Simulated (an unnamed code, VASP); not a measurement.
## One calculation of SiO2, two programs

```
Si O
1.0
     4.18650    0.00000    0.00000
     0.00000    4.18650    0.00000
     0.00000    0.00000    2.66840
Si O
2 4
Direct
  0.00000 0.00000 0.00000
  0.50000 0.50000 0.50000
  0.30590 0.30590 0.00000
  0.19410 0.80590 0.50000
  0.69410 0.69410 0.00000
  0.80590 0.19410 0.50000
```

Alike in both runs: task relaxation of cell and atoms; functional LDA; k mesh 8 × 8 × 12; occupations gaussian, width 0.02 eV; no spin polarisation.

|  | VASP | unnamed code |
| --- | --- | --- |
| version | VASP 6.6.1 | unnamed code |
| potentials or method | VASP PAW LDA potentials, release 64 (Si, O), cutoff 600 eV | scalar-relativistic, plane waves, PAW |
| valence electrons in the cell | 32 | 32 |

The unnamed code gave:

- gap on the k mesh at the Fermi level, each at its own relaxed structure (eV): 5.82
- relaxed volume (Å³/atom): 7.66
- relaxed cell length with the largest relative difference (Å): 2.661

Q: Which values does VASP return?

A: gap on the k mesh at the Fermi level, each at its own relaxed structure (eV): 5.78; relaxed volume (Å³/atom): 7.67; relaxed cell length with the largest relative difference (Å): 2.666.

LDA's correlation is that of Perdew and Zunger in VASP and of Perdew and Wang (1992) in the unnamed code.

How long it took:

|  | VASP | unnamed code |
| --- | --- | --- |
| wall time | not given | 16 s |
| run on | 1 core | 4 threads |
| processor | AMD EPYC 9R45 (Zen 5) | Arm Neoverse V1 |
| launch command | `mpirun -np 1 vasp_std > vasp.out` | `dft run input.yaml --threads 4 --pin off --max-ram 12288MiB --backend cpu --events-out ev --progress --plain --runs-dir out` |

Each time is that of a single run on a shared host, so it is rough. The unnamed code's time covers its whole relaxation, of 8 steps. The unnamed code was a development build. These times show the scale of the cost.
